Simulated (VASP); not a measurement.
Wanted: the native input for a VASP 6.6.1 run.

- Task: single point
- Functional: PBE
- Dispersion: D3(BJ)
- Potentials or basis: VASP PAW PBE potentials, release 64 (B, P)
- Cutoff: 420 eV
- k mesh: 9 × 9 × 1, shifted
- Occupations: gaussian, width 0.05 eV
- Spin: no spin polarisation
- Dipole correction: yes
- Further INCAR settings: ALGO = Normal; EDIFF = 1e-06; NBANDS = 16; ISYM = 0; NELMDL = -8

The structure of BP lies in POSCAR:

```
BP
1.0
    3.2059830106      0.0000000000      0.0000000000
   -1.6029915053      2.7764627313      0.0000000000
    0.0000000000      0.0000000000     17.5000000000
B P
2 2
Direct
    0.3333333333      0.6666666667      0.2571428571
    1.0000000000      1.0000000000      0.4474285714
    0.6666666667      0.3333333333      0.2571428571
    0.6666666667      1.3333333333      0.4474285714
```

These files were run (other wordings do the same):

INCAR

```
  PREC = Accurate
  ENCUT = 420
  EDIFF = 1E-6
  ISMEAR = 0
  SIGMA = 0.05
  LREAL = False
  LASPH = True
  NELM = 120
  ALGO = Normal
  ISIF = 2
  LWAVE = False
  LCHARG = True
  LDIPOL = True
  IDIPOL = 3
  DIPOL = 0.5 0.5 0.352
  GGA = PE
  IVDW = 12
  LELF = True
  LVHAR = True
  LVACPOTAV = True
  ISYM = 0
  NBANDS = 16
  GGA_COMPAT = False
  NELMDL = -8
```

KPOINTS

```
Automatic mesh
0
Gamma
  9 9 1
  0.5 0.5 0
```

Potentials or basis: VASP PAW PBE potentials, release 64 (B, P).

Run with:

```bash
$ cat potpaw_PBE.64/B/POTCAR potpaw_PBE.64/P/POTCAR > POTCAR
$ mpirun -np 1 vasp_std > vasp.out
```

It gave:

* Largest force: 0.161 eV/Å
* Band gap on the k mesh: 0.57 eV
* Dispersion energy per atom: -0.188 eV

Caveat: semilocal functionals underestimate gaps, and a narrow one can read as zero.

Run time: 5.1 min on 1 thread of Intel Xeon 8481C, on a shared host, peak memory 0.38 GiB.
